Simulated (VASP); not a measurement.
# Pb (Fm-3m) in VASP: a series of runs

The runs below take Pb through single point, with PBEsol.

Program: VASP 6.6.1. These are calculated values, not measurements. Logs are shortened: lines on timing, memory, paths and dates and some standing lists are left out, and cuts for length are marked.

**1. The cell of the first run**

It takes space group Fm-3m (No. 225, cubic). Conventional cell: a = 4.931 Å, b = 4.931 Å, c = 4.931 Å, α = 90.00°, β = 90.00°, γ = 90.00°. Within 4.6 Å of Pb (site symmetry m-3m) lie 12 Pb at 3.49 Å.

**2. Single point, PBEsol**

Input file INCAR:

```
PREC = Accurate
ENCUT = 500
EDIFF = 1E-6
ISMEAR = 0
SIGMA = 0.1
LREAL = False
LASPH = True
NELM = 120
ALGO = Normal
ISIF = 2
LWAVE = False
LCHARG = False
GGA = PS
NBANDS = 13
GGA_COMPAT = False
```

Input file KPOINTS:

```
regular mesh
0
Gamma
  16 16 16
```

Input file POSCAR:

```
Pb
1.0
    0.0000000000      2.4655895647      2.4655895647
    2.4655895647      0.0000000000      2.4655895647
    2.4655895647      2.4655895647      0.0000000000
Pb
1
Direct
    0.0000000000      0.0000000000      0.0000000000
```

Potentials or basis: VASP PAW PBE potentials, release 64 (Pb_d).

The run is started by

```console
cat potpaw_PBE.64/Pb_d/POTCAR > POTCAR
mpirun -np 1 vasp_std > vasp.out
```

OUTCAR:

```text
PREC = Accurate
   ENCUT = 500
   EDIFF = 1E-6
   ISMEAR = 0
   LREAL = False
   LASPH = True
   NELM = 120
   ISIF = 2
   GGA = PS

 ion  position               nearest neighbor table
   1  0.000  0.000  0.000-

  LATTYP: Found a face centered cubic cell.
 ALAT       =     4.9311791294

  Lattice vectors:

 A1 = (   0.0000000000,   2.4655895647,   2.4655895647)
 A2 = (   2.4655895647,   0.0000000000,   2.4655895647)
 A3 = (   2.4655895647,   2.4655895647,   0.0000000000)

Analysis of symmetry for initial positions (statically):
=====================================================================
 Subroutine PRICEL returns:
 Original cell was already a primitive cell.

 Routine SETGRP: Setting up the symmetry group for a
 face centered cubic supercell.

 Subroutine GETGRP returns: Found 48 space group operations
 (whereof 48 operations were pure point group operations)
 out of a pool of 48 trial point group operations.

The static configuration has the point symmetry O_h .

Analysis of symmetry for dynamics (positions and initial velocities):
=====================================================================
 Subroutine PRICEL returns:
 Original cell was already a primitive cell.

 Routine SETGRP: Setting up the symmetry group for a
 face centered cubic supercell.

 Subroutine GETGRP returns: Found 48 space group operations
 (whereof 48 operations were pure point group operations)
 out of a pool of 48 trial point group operations.

The dynamic configuration has the point symmetry O_h .

 Subroutine INISYM returns: Found 48 space group operations
 (whereof 48 operations are pure point group operations),
 and found     1 'primitive' translations

----------------------------------------------------------------------------------------

                                     Primitive cell

  volume of cell :      29.9773

  direct lattice vectors                    reciprocal lattice vectors
     0.000000000  2.465589565  2.465589565    -0.202791254  0.202791254  0.202791254
     2.465589565  0.000000000  2.465589565     0.202791254 -0.202791254  0.202791254
     2.465589565  2.465589565  0.000000000     0.202791254  0.202791254 -0.202791254

  length of vectors
     3.486870202  3.486870202  3.486870202     0.351244755  0.351244755  0.351244755

  position of ions in fractional coordinates (direct lattice)
     0.000000000  0.000000000  0.000000000

  ion indices of the primitive-cell ions
   primitive index   ion index
                 1           1

----------------------------------------------------------------------------------------

 KPOINTS: regular mesh

Automatic generation of k-mesh.
 Grid dimensions read from file:
 generate k-points for:   16   16   16

 Generating k-lattice:

  Cartesian coordinates                     Fractional coordinates (reciprocal lattice)
    -0.012674453  0.012674453  0.012674453     0.062500000  0.000000000  0.000000000
     0.012674453 -0.012674453  0.012674453     0.000000000  0.062500000  0.000000000
     0.012674453  0.012674453 -0.012674453     0.000000000  0.000000000  0.062500000

  Length of vectors
     0.021952797  0.021952797  0.021952797

  Shift w.r.t. Gamma in fractional coordinates (k-lattice)
     0.000000000  0.000000000  0.000000000

 Subroutine IBZKPT returns following result:
 ===========================================

 Found    145 irreducible k-points:

 Following reciprocal coordinates:
            Coordinates               Weight
  0.000000  0.000000  0.000000      1.000000
  0.062500  0.000000  0.000000      8.000000
  0.125000  0.000000  0.000000      8.000000
  0.187500  0.000000  0.000000      8.000000
  0.250000  0.000000  0.000000      8.000000
  0.312500  0.000000  0.000000      8.000000
[... 16 lines left out ...]
 -0.125000  0.062500  0.000000     24.000000
 -0.062500  0.062500  0.000000     12.000000
 [... further k-points ...]
   k-points           NKPTS =    145   k-points in BZ     NKDIM =    145   number of bands    NBANDS=     13
   number of dos      NEDOS =    301   number of ions     NIONS =      1
   total plane-waves  NPLWV =  21952
   dimension x,y,z NGX =    28 NGY =   28 NGZ =   28
   dimension x,y,z NGXF=    56 NGYF=   56 NGZF=   56
   ions per type =               1
   NGX,Y,Z   is equivalent  to a cutoff of  13.35, 13.35, 13.35 a.u.
   NGXF,Y,Z  is equivalent  to a cutoff of  26.70, 26.70, 26.70 a.u.
 SYSTEM =  unknown system
   PREC   = accura    normal or accurate (medium, high low for compatibility)
   ISTART =      0    job   : 0-new  1-cont  2-samecut
   ICHARG =      2    charge: 1-file 2-atom 10-const
   ISPIN  =      1    spin polarized calculation?
   LNONCOLLINEAR =      F non collinear calculations
   LSORBIT =      F    spin-orbit coupling
   LASPH  =      T    aspherical Exc in radial PAW
   ENCUT  =  500.0 eV  36.75 Ry    6.06 a.u.   6.36  6.36  6.36*2*pi/ulx,y,z
   NELM   =    120;   NELMIN=  2; NELMDL= -5     # of ELM steps
   EDIFF  = 0.1E-05   stopping-criterion for ELM
   LREAL  =      F    real-space projection
   EDIFFG = 0.1E-04   stopping-criterion for IOM
   NSW    =      0    number of steps for IOM
   IBRION =     -1    ionic relax: 0-MD 1-quasi-New 2-CG
   NFREE  =      0    steps in history (QN), initial steepest desc. (CG)
   ISIF   =      2    stress and relaxation
   ISYM   =      2    0-nonsym 1-usesym 2-fastsym
   POTIM  = 0.5000    time-step for ionic-motion
   TEBEG  =    0.0;   TEEND  =   0.0 temperature during run
   PSTRESS=    0.0 pullay stress
   NELECT =      14.0000    total number of electrons
   NUPDOWN=      -1.0000    fix difference up-down
   EMIN   =  10.00;   EMAX   =-10.00  energy-range for DOS
   EFERMI =   0.00;   METHOD = LEGACY
   ISMEAR =     0;   SIGMA  =   0.10  broadening in eV -4-tet -1-fermi 0-gaus
   EFERMI_NEDOS =   21; number of points for ismear=-14 and -15
   IALGO  =     38    algorithm
   IMIX   =      4    mixing-type and parameters
     AMIX     =   0.40;   BMIX     =  1.00
     AMIX_MAG =   1.60;   BMIX_MAG =  1.00
  volume/ion in A,a.u.               =      29.98       202.30
  Fermi-wavevector in a.u.,A,eV,Ry     =   1.270145  2.400227 21.949857  1.613269
  Thomas-Fermi vector in A             =   2.403148
   LORBIT       =      0    0 simple, 1 ext, 2 COOP (PROOUT), +10 PAW based schemes
   GGA     = PS    functional components
   LHFCALC =     F    Hartree Fock is set to
   AEXX    =    0.0000 exact exchange contribution
   IVDW    =     0    specifies the selected vdW correction
   LEPSILON=     F    determine dielectric tensor
   LRPA    =     F    only Hartree local field effects (RPA)
 non-spin polarized calculation
 Gauss-broadening in eV      SIGMA  =   0.10
  energy-cutoff  :      500.00
  volume of cell :       29.98
 maximum number of plane-waves:       778
 NGX is ok and might be reduce to    28

 number of electron      13.9999999 magnetization

 Free energy of the ion-electron system (eV)
  ---------------------------------------------------
  ext. energy  EPLUGINS =         0.00000000
  ---------------------------------------------------
  free energy    TOTEN  =        -4.00257843 eV

  energy without entropy =       -4.00037965  energy(sigma->0) =       -4.00147904

 E-fermi :   7.2845     XC(G=0): -10.3967

 val. band max:        7.2662834600   @ k =  -0.4375   0.3750   0.1875
 cond. band min:       7.3303028964   @ k =  -0.3125   0.3125   0.1250
 fundamental gap:      0.0640194364
 Fermi energy:         7.2845402486

 k-point     1 :       0.0000    0.0000    0.0000
  band No.  band energies     occupation
      1      -9.7683      2.00000
      2      -9.7683      2.00000
      3      -9.7683      2.00000
      4      -9.6214      2.00000
      5      -9.6214      2.00000
      6      -4.6180      2.00000
      7      14.7308      0.00000
      8      14.7308      0.00000
      9      14.7308      0.00000
     10      17.0000      0.00000
     11      18.6913      0.00000
     12      19.7926      0.00000
     13      19.7926      0.00000

 k-point     2 :       0.0625    0.0000    0.0000
  band No.  band energies     occupation
      1      -9.7685      2.00000
      2      -9.7623      2.00000
      3      -9.7623      2.00000
      4      -9.6218      2.00000
      5      -9.6218      2.00000
      6      -4.5419      2.00000
      7      13.7629      0.00000
      8      14.6337      0.00000
      9      14.6337      0.00000
     10      16.8156      0.00000
     11      19.1232      0.00000
     12      19.9647      0.00000
     13      19.9647      0.00000

 k-point     3 :       0.1250    0.0000    0.0000
  band No.  band energies     occupation
      1      -9.7696      2.00000
      2      -9.7476      2.00000
      3      -9.7476      2.00000
      4      -9.6209      2.00000
      5      -9.6209      2.00000
      6      -4.3131      2.00000
      7      11.8951      0.00000
      8      14.3781      0.00000
      9      14.3781      0.00000
     10      16.5733      0.00000
     11      19.8034      0.00000
     12      20.4178      0.00000
     13      20.4179      0.00000
[... 305 lines left out ...]
 k-point    23 :      -0.1250    0.0625    0.0000
  band No.  band energies     occupation
      1      -9.7731      2.00000
      2      -9.7387      2.00000
      3      -9.7336      2.00000
      4      -9.6329      2.00000
      5      -9.6060      2.00000
      6      -4.1352      2.00000
      7      11.1962      0.00000
      8      13.0913      0.00000
      9      14.7501      0.00000
     10      16.8525      0.00000
     11      19.4213      0.00000
     12      19.8821      0.00000
     13      20.0332      0.00000

 k-point    24 :      -0.0625    0.0625    0.0000
  band No.  band energies     occupation
      1      -9.7713      2.00000
      2      -9.7551      2.00000
      3      -9.7486      2.00000
      4      -9.6285      2.00000
      5      -9.6159      2.00000
      6      -4.4149      2.00000
      7      12.9091      0.00000
      8      13.7480      0.00000
      9      14.8158      0.00000
     10      16.8057      0.00000
     11      19.2691      0.00000
     12      19.8766      0.00000
     13      20.6120      0.00000

 [... further k-points ...]

------------------------ aborting loop because EDIFF is reached ----------------------------------------

  FORCE on cell =-STRESS in cart. coord.  units (eV):
  Direction    XX          YY          ZZ          XY          YZ          ZX
  --------------------------------------------------------------------------------------
  -------------------------------------------------------------------------------------
  Total       -0.0175963     -0.0175963     -0.0175963      0.0000000      0.0000000     -0.0000000
  in kB       -0.9404606     -0.9404606     -0.9404606      0.0000000      0.0000000     -0.0000000
  external PRESSURE =      -0.9404606 kB  Pullay stress =       0.0000000 kB

 VOLUME and BASIS-vectors are now :
 -----------------------------------------------------------------------------
  energy-cutoff  :      500.00
  volume of cell :       29.98
      direct lattice vectors                 reciprocal lattice vectors
     0.000000000  2.465589565  2.465589565    -0.202791254  0.202791254  0.202791254
     2.465589565  0.000000000  2.465589565     0.202791254 -0.202791254  0.202791254
     2.465589565  2.465589565  0.000000000     0.202791254  0.202791254 -0.202791254

 POSITION                                       TOTAL-FORCE (eV/Angst)
 -----------------------------------------------------------------------------------
      0.00000      0.00000      0.00000        -0.000000      0.000000     -0.000000
 -----------------------------------------------------------------------------------
    total drift:                               -0.000000     -0.000000     -0.000000

  FREE ENERGIE OF THE ION-ELECTRON SYSTEM (eV)
  ---------------------------------------------------
  free  energy   TOTEN  =        -4.0025784295 eV

  energy  without entropy=       -4.0003796485  energy(sigma->0) =       -4.00147904
```

It took 25 s on 1 thread of Intel Xeon 8481C, shared host; peak memory 0.19 GiB.

What came out:

```yaml
Free_energy: -4.0026 eV
Pressure: -0.1 GPa
Band_gap_on_the_k_mesh: zero (bands 7 and 8 overlap by 9.23 eV)
```

Caveat: the PAW data sets were made with another functional, which shifts forces and pressure a little; spin-orbit coupling is left out, which moves the levels of the heavy elements.

(Part 1 of 2 ends here.)

The gap in the log of VASP goes by the Fermi energy; the results here count the filled bands.